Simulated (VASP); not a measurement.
# PbSe (Fm-3m) in VASP: a run that goes wrong, beside a sound one

A flawed run on PbSe and a sound one for comparison.

All numbers are computed with VASP 6.6.1; they aren't measurements. Logs are shortened: lines on timing, memory, paths and dates and some standing lists are left out, and cuts for length are marked.

### Step 1. The cell of the first run

The structure is cubic, space group Fm-3m (No. 225). The conventional cell has a = 6.319 Å, b = 6.319 Å, c = 6.319 Å, α = 90.00°, β = 90.00°, γ = 90.00°. Pb (site symmetry m-3m) has 6 Se at 3.16 Å within 4.2 Å. Se (site symmetry m-3m) has 6 Pb at 3.16 Å within 4.2 Å.

### Step 2. A run with an altered input

File INCAR:

```
GGA = PE
LSORBIT = T
MAGMOM = 0 0 0 0 0 0
LORBIT = 11
ISMEAR = 0
SIGMA = 0.03
LWAVE = F
LCHARG = F
NSW = 80
PREC = Low
LASPH = T
LREAL = F
ALGO = Normal
EDIFF = 1E-6
NELM = 70
GGA_COMPAT = F
IBRION = 2
ISIF = 3
EDIFFG = -0.005
NELMIN = 4
ENCUT = 170
EFERMI = MIDGAP
POTIM = 0.5
```

File KPOINTS:

```
Automatic mesh
0
Gamma
  5 5 5
  0 0 0
```

File POSCAR:

```
PbSe
1.0
    0.0000000000      3.1594481354      3.1594481354
    3.1594481354      0.0000000000      3.1594481354
    3.1594481354      3.1594481354      0.0000000000
Pb Se
1 1
Direct
    0.0000000000      0.0000000000      0.0000000000
    0.5000000000      0.5000000000      0.5000000000
```

Potentials or basis: VASP PAW PBE potentials, release 64 (Pb_d, Se).

The run is started by

```bash
cat potpaw_PBE.64/Pb_d/POTCAR potpaw_PBE.64/Se/POTCAR > POTCAR
cp POSCAR.step1 POSCAR
mpirun -np 1 vasp_ncl > vasp.out
cp CONTCAR POSCAR
mpirun -np 1 vasp_ncl > vasp.out
```

OUTCAR:

```text
GGA = PE
   LSORBIT = T
   LORBIT = 11
   ISMEAR = 0
   NSW = 80
   PREC = Low
   LASPH = T
   LREAL = F
   EDIFF = 1E-6
   NELM = 70
[... 33 lines left out ...]
   LASPH  =      T    aspherical Exc in radial PAW
   ENCUT  =  170.0 eV  12.49 Ry    3.53 a.u.   4.75  4.75  4.75*2*pi/ulx,y,z
   NELM   =     70;   NELMIN=  4; NELMDL=  0     # of ELM steps
   EDIFF  = 0.1E-05   stopping-criterion for ELM
   LREAL  =      F    real-space projection
   EDIFFG = -.5E-02   stopping-criterion for IOM
   NSW    =     80    number of steps for IOM
   IBRION =      2    ionic relax: 0-MD 1-quasi-New 2-CG
   NFREE  =      1    steps in history (QN), initial steepest desc. (CG)
   ISIF   =      3    stress and relaxation
[... 243 lines left out ...]

 [... further k-points ...]

------------------------ aborting loop because EDIFF is reached ----------------------------------------

 total charge

# of ion       s       p       d       tot
[... 49 lines left out ...]

 POSITION                                       TOTAL-FORCE (eV/Angst)
 -----------------------------------------------------------------------------------
      0.00000      0.00000      0.00000        -0.000000      0.000000     -0.000000
      3.15945      3.15945      3.15945         0.000000     -0.000000      0.000000
 -----------------------------------------------------------------------------------
    total drift:                               -0.000000      0.000000      0.000000

  FREE ENERGIE OF THE ION-ELECTRON SYSTEM (eV)
  ---------------------------------------------------
  free  energy   TOTEN  =        -7.2492888728 eV

  energy  without entropy=       -7.2492888728  energy(sigma->0) =       -7.24928887
```

On the terminal:

```text
POSCAR found type information on POSCAR PbSe
 POSCAR found :  2 types and       2 ions
[... 29 lines left out ...]

1
```

Wall time 9.2 s (1 thread of Intel Xeon 6975P-C (Granite Rapids), shared host).

The program failed during the run. What is wrong with the input: cell relaxed at a low cutoff (ENCUT = 170; PREC = Low).

### Step 3. Relaxation of cell and atoms, PBE, non-collinear spin, zero start, spin-orbit coupling (31.54 Å³/atom)

POSCAR is that of step 2.

File INCAR.step1:

```
GGA = PE
LSORBIT = T
MAGMOM = 0 0 0 0 0 0
LORBIT = 11
ISMEAR = 0
SIGMA = 0.03
LWAVE = F
LCHARG = F
NSW = 80
PREC = Accurate
LASPH = T
LREAL = F
ALGO = Normal
EDIFF = 1E-6
NELM = 200
GGA_COMPAT = F
IBRION = 2
ISIF = 3
EDIFFG = -0.005
NELMIN = 4
ENCUT = 360
EFERMI = MIDGAP
POTIM = 0.5
```

File INCAR.step3:

```
GGA = PE
LSORBIT = T
MAGMOM = 0 0 0 0 0 0
LORBIT = 11
ISMEAR = 0
SIGMA = 0.03
LWAVE = F
LCHARG = F
PREC = Accurate
LASPH = T
LREAL = F
ALGO = Normal
EDIFF = 1E-6
NELM = 200
GGA_COMPAT = F
ISIF = 2
ENCUT = 360
EFERMI = MIDGAP
```

KPOINTS is that of step 2.

Potentials or basis: VASP PAW PBE potentials, release 64 (Pb_d, Se).

The run is started by

```bash
cat potpaw_PBE.64/Pb_d/POTCAR potpaw_PBE.64/Se/POTCAR > POTCAR
cp INCAR.step1 INCAR
cp POSCAR.step1 POSCAR
mpirun -np 1 vasp_ncl > vasp.out
cp CONTCAR POSCAR
mpirun -np 1 vasp_ncl > vasp.out
cp CONTCAR POSCAR
cp INCAR.step3 INCAR
mpirun -np 1 vasp_ncl > vasp.out
```

Wall time 78 s (1 thread of Intel Xeon 6975P-C (Granite Rapids), shared host); peak memory 0.24 GiB.

It converged, with:

```yaml
Free_energy: -8.6228 eV
Relaxed_volume: 29.69 Å³/atom
Relaxed_cell: a = 4.379 Å, b = 4.379 Å, c = 4.379 Å, α = 60.00°, β = 60.00°, γ = 60.00°
Space_group_after_relaxing_to_0.1_Å: Fm-3m (No. 225)
Energy_gained_by_relaxing: 11.7 meV/atom
Ionic_steps: 5
Pressure_after_relaxing: 0.0 GPa
Net_moment: 0.00 μB per cell
Valence_electrons_inside_the_program's_atomic_spheres: Pb 11.85; Se 3.79
```

The path:
| step | energy change (eV) | largest force (eV/Å) | pressure (GPa) | volume (Å³) |
| --- | --- | --- | --- | --- |
| 1 | 0.0000 | 0.0000 | -2.43 | 63.08 |
| 2 | -0.0271 | 0.0000 | 0.58 | 58.82 |
| 3 | -0.0284 | 0.0000 | 0.00 | 59.52 |
| 4 | -0.0234 | 0.0000 | -0.08 | 59.52 |
| 5 | -0.0234 | 0.0000 | 0.02 | 59.38 |

Final structure:
```
Pb Se
1.0
     0.00000    3.09654    3.09654
     3.09654    0.00000    3.09654
     3.09654    3.09654    0.00000
Pb Se
1 1
Cartesian
  0.0000 0.0000 0.0000
  3.0965 3.0965 3.0965
```

Moments on the atoms (μB; x, y, z):
```
Pb  0.00 0.00 0.00
Se  0.00 0.00 0.00
```

Caveat: this odd mesh misses L, so gap, dielectric constants and Born charges aren't listed.
